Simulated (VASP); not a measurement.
Here is a VASP 6.6.1 calculation.

The input INCAR:

```
SYSTEM = NaCl
ALGO = Normal
EDIFF = 1E-6
ENCUT = 500
GGA = RP
GGA_COMPAT = .FALSE.
ISIF = 2
ISMEAR = 0
LASPH = .TRUE.
LCHARG = .FALSE.
LREAL = .FALSE.
LWAVE = .FALSE.
NBANDS = 14
NELM = 120
PREC = Accurate
SIGMA = 0.02
```

File KPOINTS:

```
k-points
0
G
  8 8 8
  0 0 0
```

POSCAR

```
NaCl
1.0
    0.0000000000      2.8018750375      2.8018750375
    2.8018750375      0.0000000000      2.8018750375
    2.8018750375      2.8018750375      0.0000000000
Na Cl
1 1
Direct
    0.0000000000      0.0000000000      0.0000000000
    0.5000000000      0.5000000000      0.5000000000
```

Potentials or basis: VASP PAW PBE potentials, release 64 (Na_pv, Cl).

The run is started by

```console
$ cat potpaw_PBE.64/Na_pv/POTCAR potpaw_PBE.64/Cl/POTCAR > POTCAR
$ mpirun -np 1 vasp_std > vasp.out
```

(1) Estimate the band gap on the k mesh.

(2) What does it give for the pressure?

Answers

(1) 5.51 eV.

(2) 3.2 GPa.

Caveat: the cell stands under pressure; the PAW data sets were made with another functional, which shifts forces and pressure a little.

The RPBE single point behind this (2 atoms in its input) took 22 s of wall time on one MPI rank of Intel Xeon Platinum 8375C (Ice Lake). The host was shared with other jobs, which can slow a run.
